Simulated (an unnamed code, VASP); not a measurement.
**K3Ba: VASP beside the unnamed code**

Contents of INCAR:

```
SYSTEM = K3Ba
PREC = Accurate
ENCUT = 500
EDIFF = 1E-6
ISMEAR = -1
SIGMA = 0.15
LREAL = .FALSE.
LASPH = .TRUE.
NELM = 120
ALGO = Normal
ISIF = 2
LWAVE = .FALSE.
LCHARG = .FALSE.
GGA = B5
ALDAX = 1.0
AGGAX = 1.0
AGGAC = 1.0
ALDAC = 0.0
NBANDS = 26
GGA_COMPAT = .FALSE.
```

The input KPOINTS:

```
Automatic mesh
0
G
  4 4 4
  0 0 0
```

POSCAR

```
K3Ba
1.0
    0.0000000000      5.2436290000      5.2436290000
    5.2436290000      0.0000000000      5.2436290000
    5.2436290000      5.2436290000      0.0000000000
K Ba
3 1
Direct
    0.2500000000      0.2500000000      0.2500000000
    0.7500000000      0.7500000000      0.7500000000
    0.5000000000      0.5000000000      0.5000000000
    0.0000000000      0.0000000000      0.0000000000
```

Input for the unnamed code:

```yaml
crystal:
  lattice:
    - [0.0, 5.243629, 5.243629]
    - [5.243629, 0.0, 5.243629]
    - [5.243629, 5.243629, 0.0]
  atoms:
    - { symbol: K, position: [0.25, 0.25, 0.25] }
    - { symbol: K, position: [0.75, 0.75, 0.75] }
    - { symbol: K, position: [0.5, 0.5, 0.5] }
    - { symbol: Ba, position: [0.0, 0.0, 0.0] }
basis:
  ecutwfc: 421.77648681281397
kpoints:
  mp_grid:
    grid: [4, 4, 4]
hamiltonian:
  xc: blyp
  pseudopotentials:
    kind: paw
scf:
  occupations:
    method: fermi_dirac
    width: 0.15
output:
  stress: true
```

Alike in both runs: task single point; functional BLYP; k mesh 4 × 4 × 4; occupations fermi-dirac, width 0.15 eV; no spin polarisation.

```csv
,VASP,unnamed code
version,VASP 6.6.1,unnamed code
potentials or method,"VASP PAW PBE potentials, release 64 (K_sv, Ba_sv), cutoff 500 eV","plane waves, PAW"
valence electrons in the cell,37,37
```

|  | VASP | unnamed code | unnamed code less VASP |
| --- | --- | --- | --- |
| pressure (GPa) | 0.2 | 0.2 | +0.01 |

VASP's potentials were made for PBE, not for BLYP.

Neither program's run includes spin-orbit coupling.
